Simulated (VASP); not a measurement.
# Fe (I4/mmm) in VASP: a series of runs

Fe is run at these levels: PBE; tasks: single point.

Everything below comes from runs of VASP 6.6.1. Logs are shortened: lines on timing, memory, paths and dates and some standing lists are left out, and cuts for length are marked.

## Step 1: The cell of the first run

It takes space group I4/mmm (No. 139, tetragonal). Conventional cell: a = 2.917 Å, b = 2.917 Å, c = 2.781 Å, α = 90.00°, β = 90.00°, γ = 90.00°. Fe (site symmetry 4/mmm) has 14 Fe at 2.49 to 2.92 Å within 3.3 Å.

## Step 2: Single point, PBE, collinear spin, ferromagnetic start (biaxial strain in the a-b plane: +3.0 %)

The input, INCAR:

```
SYSTEM = Fe
ALGO = Normal ; EDIFF = 1E-7
ENCUT = 520 ; GGA = PE
ISIF = 2 ; ISMEAR = 0
ISPIN = 2 ; LASPH = .True.
LCHARG = .False. ; LMAXMIX = 4
LORBIT = 11 ; LREAL = .False.
LWAVE = .False. ; MAGMOM = 2.44 2.44
NBANDS = 19 ; NELM = 150
PREC = Accurate ; SIGMA = 0.1
```

The input, KPOINTS:

```
k-points
0
Gamma
  14 14 14
  0 0 0
```

The input, POSCAR:

```
Fe
1.0
    2.9166369088      0.0000000000      0.0000000000
    0.0000000000      2.9166369088      0.0000000000
    0.0000000000      0.0000000000      2.7807159655
Fe
2
Direct
    0.0000000000      0.0000000000      0.0000000000
    0.5000000000      0.5000000000      0.5000000000
```

Potentials or basis: VASP PAW PBE potentials, release 64 (Fe).

Launch:

```
> cat potpaw_PBE.64/Fe/POTCAR > POTCAR
> mpirun -np 1 vasp_std > vasp.out
```

OUTCAR:

```text
SYSTEM = Fe
   EDIFF = 1E-7
   ENCUT = 520
   GGA = PE
   ISIF = 2
   ISMEAR = 0
   ISPIN = 2
   LASPH = .True.
   LORBIT = 11
   LREAL = .False.
   NELM = 150
   PREC = Accurate

 ion  position               nearest neighbor table
   1  0.000  0.000  0.000-   2 2.49   2 2.49   2 2.49   2 2.49   2 2.49   2 2.49   2 2.49   2 2.49

   2  0.500  0.500  0.500-   1 2.49   1 2.49   1 2.49   1 2.49   1 2.49   1 2.49   1 2.49   1 2.49

  LATTYP: Found a simple tetragonal cell.
 ALAT       =     2.9166369088
 C/A-ratio  =     0.9533980583

  Lattice vectors:

 A1 = (   2.9166369088,   0.0000000000,   0.0000000000)
 A2 = (   0.0000000000,   2.9166369088,   0.0000000000)
 A3 = (   0.0000000000,   0.0000000000,   2.7807159655)

Analysis of symmetry for initial positions (statically):
=====================================================================
 Subroutine PRICEL returns following result:

  LATTYP: Found a body centered tetragonal cell.
 ALAT       =     2.9166369088
 C/A-ratio  =     0.9533980583

  Lattice vectors:

 A1 = (  -1.4583184544,  -1.4583184544,  -1.3903579827)
 A2 = (   1.4583184544,   1.4583184544,  -1.3903579828)
 A3 = (   1.4583184544,  -1.4583184544,   1.3903579827)

   2 primitive cells build up your supercell.

 Routine SETGRP: Setting up the symmetry group for a
 simple tetragonal supercell.

 Subroutine GETGRP returns: Found 16 space group operations
 (whereof 16 operations were pure point group operations)
 out of a pool of 16 trial point group operations.

The static configuration has the point symmetry D_4h.

Analysis of symmetry for dynamics (positions and initial velocities):
=====================================================================
 Subroutine PRICEL returns following result:

  LATTYP: Found a body centered tetragonal cell.
 ALAT       =     2.9166369088
 C/A-ratio  =     0.9533980583

  Lattice vectors:

 A1 = (  -1.4583184544,  -1.4583184544,  -1.3903579827)
 A2 = (   1.4583184544,   1.4583184544,  -1.3903579828)
 A3 = (   1.4583184544,  -1.4583184544,   1.3903579827)

   2 primitive cells build up your supercell.

 Routine SETGRP: Setting up the symmetry group for a
 simple tetragonal supercell.

 Subroutine GETGRP returns: Found 16 space group operations
 (whereof 16 operations were pure point group operations)
 out of a pool of 16 trial point group operations.

The dynamic configuration has the point symmetry D_4h.

Analysis of structural, dynamic, and magnetic symmetry:
=====================================================================
 Subroutine PRICEL returns following result:

  LATTYP: Found a body centered tetragonal cell.
 ALAT       =     2.9166369088
 C/A-ratio  =     0.9533980583

  Lattice vectors:

 A1 = (  -1.4583184544,  -1.4583184544,  -1.3903579827)
 A2 = (   1.4583184544,   1.4583184544,  -1.3903579828)
 A3 = (   1.4583184544,  -1.4583184544,   1.3903579827)

   2 primitive cells build up your supercell.

 Routine SETGRP: Setting up the symmetry group for a
 simple tetragonal supercell.

 Subroutine GETGRP returns: Found 16 space group operations
 (whereof 16 operations were pure point group operations)
 out of a pool of 16 trial point group operations.

The overall configuration has the point symmetry D_4h.

 Subroutine INISYM returns: Found 16 space group operations
 (whereof 16 operations are pure point group operations),
 and found     2 'primitive' translations

----------------------------------------------------------------------------------------

                                     Primitive cell

  volume of cell :      11.8275

  direct lattice vectors                    reciprocal lattice vectors
    -1.458318454 -1.458318454 -1.390357983    -0.000000000 -0.342860641 -0.359619613
     1.458318454  1.458318454 -1.390357983     0.342860641  0.000000000 -0.359619613
     1.458318454 -1.458318454  1.390357983     0.342860641 -0.342860641  0.000000000

  length of vectors
     2.487263707  2.487263707  2.487263707     0.496869888  0.496869888  0.484878168

  position of ions in fractional coordinates (direct lattice)
     0.000000000  0.000000000  0.000000000

  ion indices of the primitive-cell ions
   primitive index   ion index
                 1           1

----------------------------------------------------------------------------------------

 KPOINTS: k-points

Automatic generation of k-mesh.
 Grid dimensions read from file:
 generate k-points for:   14   14   14

 Generating k-lattice:

  Cartesian coordinates                     Fractional coordinates (reciprocal lattice)
     0.024490046  0.000000000  0.000000000     0.071428571  0.000000000  0.000000000
     0.000000000  0.024490046  0.000000000     0.000000000  0.071428571  0.000000000
     0.000000000  0.000000000  0.025687115     0.000000000  0.000000000  0.071428571

  Length of vectors
     0.024490046  0.024490046  0.025687115

  Shift w.r.t. Gamma in fractional coordinates (k-lattice)
     0.000000000  0.000000000  0.000000000

 Subroutine IBZKPT returns following result:
 ===========================================

 Found    288 irreducible k-points:

 Following reciprocal coordinates:
            Coordinates               Weight
  0.000000  0.000000  0.000000      1.000000
  0.071429  0.000000  0.000000      4.000000
  0.142857  0.000000  0.000000      4.000000
  0.214286  0.000000  0.000000      4.000000
  0.285714  0.000000  0.000000      4.000000
  0.357143  0.000000  0.000000      4.000000
[... 16 lines left out ...]
  0.285714  0.214286  0.000000      8.000000
  0.357143  0.214286  0.000000      8.000000
 [... further k-points ...]
   k-points           NKPTS =    288   k-points in BZ     NKDIM =    288   number of bands    NBANDS=     19
   number of dos      NEDOS =    301   number of ions     NIONS =      2
   total plane-waves  NPLWV =  13824
   dimension x,y,z NGX =    24 NGY =   24 NGZ =   24
   dimension x,y,z NGXF=    48 NGYF=   48 NGZF=   48
   ions per type =               2
   NGX,Y,Z   is equivalent  to a cutoff of  13.68, 13.68, 14.35 a.u.
   NGXF,Y,Z  is equivalent  to a cutoff of  27.36, 27.36, 28.70 a.u.
 SYSTEM =  Fe
   PREC   = accura    normal or accurate (medium, high low for compatibility)
   ISTART =      0    job   : 0-new  1-cont  2-samecut
   ICHARG =      2    charge: 1-file 2-atom 10-const
   ISPIN  =      2    spin polarized calculation?
   LNONCOLLINEAR =      F non collinear calculations
   LSORBIT =      F    spin-orbit coupling
   LASPH  =      T    aspherical Exc in radial PAW
   ENCUT  =  520.0 eV  38.22 Ry    6.18 a.u.   5.42  5.42  5.17*2*pi/ulx,y,z
   NELM   =    150;   NELMIN=  2; NELMDL= -5     # of ELM steps
   EDIFF  = 0.1E-06   stopping-criterion for ELM
   LREAL  =      F    real-space projection
   EDIFFG = 0.1E-05   stopping-criterion for IOM
   NSW    =      0    number of steps for IOM
   IBRION =     -1    ionic relax: 0-MD 1-quasi-New 2-CG
   NFREE  =      0    steps in history (QN), initial steepest desc. (CG)
   ISIF   =      2    stress and relaxation
   ISYM   =      2    0-nonsym 1-usesym 2-fastsym
   POTIM  = 0.5000    time-step for ionic-motion
   TEBEG  =    0.0;   TEEND  =   0.0 temperature during run
   PSTRESS=    0.0 pullay stress
   NELECT =      16.0000    total number of electrons
   NUPDOWN=      -1.0000    fix difference up-down
   EMIN   =  10.00;   EMAX   =-10.00  energy-range for DOS
   EFERMI =   0.00;   METHOD = LEGACY
   ISMEAR =     0;   SIGMA  =   0.10  broadening in eV -4-tet -1-fermi 0-gaus
   EFERMI_NEDOS =   21; number of points for ismear=-14 and -15
   IALGO  =     38    algorithm
   IMIX   =      4    mixing-type and parameters
     AMIX     =   0.40;   BMIX     =  1.00
     AMIX_MAG =   1.60;   BMIX_MAG =  1.00
  volume/ion in A,a.u.               =      11.83        79.82
  Fermi-wavevector in a.u.,A,eV,Ry     =   1.437058  2.715646 28.097886  2.065136
  Thomas-Fermi vector in A             =   2.556178
   LORBIT       =     11    0 simple, 1 ext, 2 COOP (PROOUT), +10 PAW based schemes
   GGA     = PE    functional components
   LHFCALC =     F    Hartree Fock is set to
   AEXX    =    0.0000 exact exchange contribution
   IVDW    =     0    specifies the selected vdW correction
   LEPSILON=     F    determine dielectric tensor
   LRPA    =     F    only Hartree local field effects (RPA)
 spin polarized calculation
 Gauss-broadening in eV      SIGMA  =   0.10
  energy-cutoff  :      520.00
  volume of cell :       23.65
 maximum number of plane-waves:       656
 NGX is ok and might be reduce to    24

 number of electron      15.9999999 magnetization       4.5250951

 Free energy of the ion-electron system (eV)
  ---------------------------------------------------
  ext. energy  EPLUGINS =         0.00000000
  ---------------------------------------------------
  free energy    TOTEN  =       -16.45551464 eV

  energy without entropy =      -16.44538433  energy(sigma->0) =      -16.45044948

 E-fermi :   5.3954     XC(G=0): -12.8883

 val. band max:        5.3923869554   @ k =   0.0714   0.0000   0.0000
 cond. band min:       5.3967310912   @ k =   0.2857   0.0000   0.1429
 fundamental gap:      0.0043441357
 Fermi energy:         5.3953740052

 spin component 1

 k-point     1 :       0.0000    0.0000    0.0000
  band No.  band energies     occupation
      1      -2.7784      1.00000
      2       0.7469      1.00000
      3       0.8502      1.00000
      4       3.0235      1.00000
      5       3.2690      1.00000
      6       3.2690      1.00000
[... 505 lines left out ...]
      6       3.4003      1.00000
[... 11 lines left out ...]
     18      26.8899      0.00000
     19      27.7294      0.00000

 [... further k-points ...]

 spin component 2

 k-point     1 :       0.0000    0.0000    0.0000
  band No.  band energies     occupation
      1      -2.6187      1.00000
      2       2.6134      1.00000
      3       2.7154      1.00000
      4       4.9418      1.00000
      5       5.2995      0.91238
      6       5.2995      0.91234
[... 505 lines left out ...]
      6       5.3534      0.72339
[... 11 lines left out ...]
     18      27.4634      0.00000
     19      28.0982      0.00000

 [... further k-points ...]
[... 5 lines left out ...]
  --------------------------------------------------------------------------------------
  -------------------------------------------------------------------------------------
  Total       -1.3068940     -1.3068940     -0.3837100      0.0000000      0.0000000      0.0000000
  in kB      -88.5175869    -88.5175869    -25.9891652      0.0000000      0.0000000      0.0000000
  external PRESSURE =     -67.6747796 kB  Pullay stress =       0.0000000 kB

 VOLUME and BASIS-vectors are now :
 -----------------------------------------------------------------------------
  energy-cutoff  :      520.00
  volume of cell :       23.65
      direct lattice vectors                 reciprocal lattice vectors
     2.916636909  0.000000000  0.000000000     0.342860641  0.000000000  0.000000000
     0.000000000  2.916636909  0.000000000     0.000000000  0.342860641  0.000000000
     0.000000000  0.000000000  2.780715966     0.000000000  0.000000000  0.359619613

 POSITION                                       TOTAL-FORCE (eV/Angst)
 -----------------------------------------------------------------------------------
      0.00000      0.00000      0.00000         0.000000     -0.000000     -0.000000
      1.45832      1.45832      1.39036        -0.000000      0.000000      0.000000
 -----------------------------------------------------------------------------------
    total drift:                                0.000000      0.000000     -0.000000

  FREE ENERGIE OF THE ION-ELECTRON SYSTEM (eV)
  ---------------------------------------------------
  free  energy   TOTEN  =       -16.4555146397 eV

  energy  without entropy=      -16.4453843297  energy(sigma->0) =      -16.45044948

 total charge

# of ion       s       p       d       tot
------------------------------------------
    1        0.471   0.505   6.212   7.188
    2        0.471   0.505   6.212   7.188
--------------------------------------------------
tot          0.941   1.011  12.425  14.377

 magnetization (x)

# of ion       s       p       d       tot
------------------------------------------
    1       -0.014  -0.055   2.336   2.267
    2       -0.014  -0.055   2.336   2.267
--------------------------------------------------
tot         -0.028  -0.109   4.672   4.535
```

Run time: 5.4 min. Hardware: 1 thread of Intel Xeon 8259CL, shared host; peak memory 0.29 GiB.

What came out:

- Free energy: -16.4555 eV
- Pressure: -6.8 GPa
- Net moment: 4.53 μB per cell
- Site moments: Fe +2.27 μB
- Valence electrons inside the program's atomic spheres: Fe 7.19

Caveat: the cell differs from its parent crystal (biaxial strain in the a-b plane: +3.0 %); the stress differs along the axes, from -9 to -3 GPa.

(Continued in part 2 of 2.)
